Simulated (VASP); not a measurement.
Input of a VASP 6.6.1 run:

File POSCAR:

```
CuP
1.0
    0.0000000000      2.6188988100      2.6188988100
    2.6188988100      0.0000000000      2.6188988100
    2.6188988100      2.6188988100      0.0000000000
Cu P
1 1
Direct
    0.0000000000      0.0000000000      0.0000000000
    0.2500000000      0.2500000000      0.2500000000
```

The input INCAR.step1:

```
  ALGO = Normal
  EDIFF = 1E-5
  ENCUT = 660
  GGA = PE
  GGA_COMPAT = False
  ISMEAR = -1
  ISPIN = 2
  LASPH = True
  LCHARG = False
  LMAXMIX = 4
  LREAL = False
  LWAVE = True
  MAGMOM = 2 0
  NBANDS = 19
  NELM = 200
  PREC = Accurate
  SIGMA = 0.0157
```

The input INCAR.step2:

```
  ALGO = Normal
  EDIFF = 1E-6
  ENCUT = 660
  GGA_COMPAT = False
  ISIF = 2
  ISMEAR = -1
  ISPIN = 2
  ISTART = 1
  LASPH = True
  LCHARG = False
  LMAXMIX = 4
  LMIXTAU = True
  LORBIT = 11
  LREAL = False
  LWAVE = False
  MAGMOM = 2 0
  METAGGA = R2SCAN
  NBANDS = 19
  NELM = 200
  PREC = Accurate
  SIGMA = 0.0157
```

KPOINTS

```
k-points
0
Gamma
  8 8 8
```

Potentials or basis: VASP PAW PBE potentials, release 64 (Cu, P).

Launch:

```bash
$ cat potpaw_PBE.64/Cu/POTCAR potpaw_PBE.64/P/POTCAR > POTCAR
$ cp INCAR.step1 INCAR
$ mpirun -np 1 vasp_std > vasp.out
$ cp INCAR.step2 INCAR
$ mpirun -np 1 vasp_std > vasp.out
```

Question: Predict the net moment.

Answer: 0.00 μB per cell.

Question: Predict the band gap on the k mesh.

Answer: Zero (filled and empty bands overlap).

Caveat: the cell stands under tension.

Cost: the r2SCAN single point behind this (2 atoms in its input) took 1.8 min (wall time) on one MPI rank of Intel Xeon Platinum 8375C (Ice Lake). The host was shared with other jobs.
